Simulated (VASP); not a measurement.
Here is a VASP 6.6.1 calculation.

The input INCAR:

```
SYSTEM = CSO
ALGO     = Normal         ! electronic algorithm
EDIFF    = 1E-6           ! SCF threshold, eV
ENCUT    = 520            ! plane-wave cutoff, eV
GGA      = PE             ! functional
GGA_COMPAT= .FALSE.      
ISIF     = 2              ! what is computed and relaxed
ISMEAR   = -1             ! smearing method
IVDW     = 12             ! dispersion correction
LASPH    = .TRUE.         ! aspherical terms in the spheres
LCHARG   = .TRUE.         ! write CHGCAR
LELF     = .TRUE.         ! ELF
LREAL    = .FALSE.        ! projectors in reciprocal space
LVHAR    = .TRUE.       
LWAVE    = .FALSE.        ! write WAVECAR
NBANDS   = 101            ! bands
NELM     = 120            ! most SCF steps
PREC     = Accurate       ! precision mode
SIGMA    = 0.05           ! smearing width, eV
```

KPOINTS

```
k-points
0
G
  1 1 1
  0 0 0
```

The input POSCAR:

```
CSO
1.0
    9.0734730000      0.0000000000      0.0000000000
    0.0000000000      9.0734730000      0.0000000000
    0.0000000000      0.0000000000      9.0734730000
O C S
10 10 10
Direct
    0.7667626277      0.7802745432      0.1212214992
    0.1202847025      0.4494309952      0.9494490147
    0.0107345886      0.3961437919      0.5654174537
    1.0243376489      1.0678931871      1.1324880782
    0.6423339773      0.1243294602      0.1129446244
    0.6280505822     -0.0138205073      0.8401523871
    0.3385252813      0.1346232033      0.3599062895
    0.8347740716      0.3924076261      0.8090286928
    0.0340332748      0.8094585172      0.3460416976
    0.4700956293      0.3392196130      0.8843912359
    0.7327734375      0.7058267545      0.2223294212
    0.1450381789      0.5585512846      0.8910039188
    0.0321155968      0.3932672748      0.4413084163
    1.0067258700      1.0583488814      1.0025047741
    0.6679581236      0.1437927903      0.2345959480
    0.5389887643     -0.0694001073      0.9168705302
    0.3290911870      0.2092914147      0.4562310374
    0.7834596521      0.5111714114      0.7783348228
    0.1585280520      0.8012036846      0.3449726472
    0.4338471057      0.3589364293      1.0129638342
    0.6988613952      0.5772982407      0.3184006830
    0.2509182537      0.6850739513      0.8447812651
    0.0346394374      0.3453694082      0.2757378569
    0.9820826050      1.0275337790      0.8344324163
    0.7286845952      0.1286277041      0.3985023155
    0.3924847740     -0.0663582732      1.0141651383
    0.3403878537      0.2608042147      0.6223526537
    0.6878292358      0.6331092846      0.7063667903
    0.3274600586      0.7657045984      0.3522906830
    0.3587380488      0.4185718082      1.1658049790
```

Potentials or basis: VASP PAW PBE potentials, release 64 (O, C, S).

The run is started by

```sh
$ cat potpaw_PBE.64/O/POTCAR potpaw_PBE.64/C/POTCAR potpaw_PBE.64/S/POTCAR > POTCAR
$ mpirun -np 1 vasp_gam > vasp.out
```

(1) What does it give for the largest force?

(2) Predict the dispersion energy per atom.

Answers

(1) 8.430 eV/Å.

(2) -0.090 eV.

Caveat: the k points lie up to 0.69 Å⁻¹ apart; the atoms stand as in a frame of molecular dynamics.

Time and hardware: the PBE+D3(BJ) single point behind this (30 atoms in its input) took 4 min of wall time on one MPI rank of Intel Xeon 8481C. The host was shared with other jobs, which can slow a run.
